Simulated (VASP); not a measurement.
Write the native input for VASP 6.6.1 that does the following.

* Task: relaxation of cell and atoms
* Functional: PBE
* Potentials or basis: VASP PAW PBE potentials, release 64 (Sr_sv, Tl_d, O)
* Cutoff: 600 eV
* k mesh: 12 × 12 × 4
* Occupations: gaussian, width 0.1 eV
* Spin: no spin polarisation
* Dipole correction: no
* Further INCAR settings: ALGO = Normal; EDIFF = 1e-07; IBRION = 2; EDIFFG = -0.01; NSW = 100; ISIF = 3

The structure of Sr2TlO2 lies in POSCAR:

```
Sr2TlO2
1.0
    4.1249507456      0.0000000000      0.0000000000
   -2.0624753728      3.5723121351      0.0000000000
    0.0000000000      0.0000000000      9.1688493164
Sr Tl O
2 1 2
Direct
    0.3333333333      0.6666666667      0.3553432180
    0.6666666667      0.3333333333      0.6446567820
    0.0000000000      0.0000000000      0.0000000000
    0.3333333333      0.6666666667      0.6277215083
    0.6666666667      0.3333333333      0.3722784917
```

One way to write it, as run:

INCAR

```
SYSTEM = Sr2TlO2
PREC     = Accurate       ! precision mode
ENCUT    = 600            ! plane-wave cutoff, eV
EDIFF    = 1E-7           ! SCF threshold, eV
ISMEAR   = 0              ! smearing method
SIGMA    = 0.1            ! smearing width, eV
LREAL    = .FALSE.        ! projectors in reciprocal space
LASPH    = .TRUE.         ! aspherical terms in the spheres
NELM     = 120            ! most SCF steps
ALGO     = Normal         ! electronic algorithm
ISIF     = 3              ! what is computed and relaxed
LWAVE    = .FALSE.        ! write WAVECAR
LCHARG   = .FALSE.        ! write CHGCAR
GGA      = PE             ! functional
IBRION   = 2              ! ionic algorithm
NSW      = 100            ! ionic steps
EDIFFG   = -0.01          ! ionic threshold
GGA_COMPAT= .FALSE.      
NELMIN   = 4
```

KPOINTS

```
regular mesh
0
G
  12 12 4
  0 0 0
```

Potentials or basis: VASP PAW PBE potentials, release 64 (Sr_sv, Tl_d, O).

Run with:

```sh
$ cat potpaw_PBE.64/Sr_sv/POTCAR potpaw_PBE.64/Tl_d/POTCAR potpaw_PBE.64/O/POTCAR > POTCAR
$ mpirun -np 1 vasp_std > vasp.out
```

Results of the run:

```
Relaxed volume                        : 27.22 Å³/atom
Relaxed cell                          : a = 4.137 Å, b = 4.137 Å, c = 9.184 Å, α = 90.00°, β = 90.00°, γ = 120.00°
Space group after relaxing (to 0.1 Å) : P-3m1 (No. 164)
Energy gained by relaxing             : 0.3 meV/atom
Ionic steps                           : 3
Pressure after relaxing               : 0.0 GPa
Largest force after relaxing          : 0.006 eV/Å
Band gap on the k mesh                : zero (an odd number of electrons rules out a gap without spin polarisation)
```

Caveat: spin-orbit coupling is left out, which moves the levels of the heavy elements.

Wall time 6.4 min on 1 thread of Intel(R) Xeon(R) 6975P-C (Granite Rapids), with other jobs on the host, peak memory 0.55 GiB.
